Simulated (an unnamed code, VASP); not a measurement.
Ag3B4: VASP beside the unnamed code

```
CELL_PARAMETERS angstrom
3.39685 0.00000 0.00000
-1.69842 2.94175 0.00000
0.00000 0.00000 10.07910
ATOMIC_POSITIONS crystal
Ag 0.00000 0.00000 0.00000
Ag 0.33333 0.66667 0.19987
Ag 0.66667 0.33333 0.80013
B 0.50000 0.00000 0.50000
B 0.00000 0.50000 0.50000
B 0.50000 0.50000 0.50000
B 0.00000 0.00000 0.50000
```

Alike in both runs: functional PBE; k mesh 6 × 6 × 4; occupations gaussian, width 0.1 eV; no spin polarisation.

The unnamed code relaxed the structure, and its values are those at the end. VASP's run is a single point on that final structure, the one shown.

```csv
,VASP,unnamed code
version,VASP 6.6.1,unnamed code
potentials or method,"VASP PAW PBE potentials, release 64 (Ag, B)","scalar-relativistic, plane waves, PAW"
plane-wave cutoff (eV),520,420
valence electrons in the cell,45,69
```

```csv
,VASP,unnamed code,unnamed code less VASP
gap on the k mesh at the Fermi level (eV),none,none,-
pressure (GPa),0.1,0.1,+0.05
rms of the force components (eV/Å),0.010,0.009,-0.0017
```

A gap of «none» marks a metal or a gap that the smearing closes. The functional is the same, so the differences come from potentials, cutoffs and numerics. VASP's potentials hold 45 valence electrons a cell and the unnamed code's 69, so a difference there can come from the potentials and not from the codes.

How long it took:

- unnamed code: 103 s of wall time on 1 thread of an Arm Neoverse V2, started by `dft run input.yaml --threads 1 --pin off --max-ram 2560MiB --backend cpu --events-out ev --progress --plain --runs-dir out`.

Each time is that of a single run on a host shared with other jobs, which can slow it. The unnamed code's time covers its whole relaxation, of 23 steps. The unnamed code was a development build. These times show the scale of the cost.
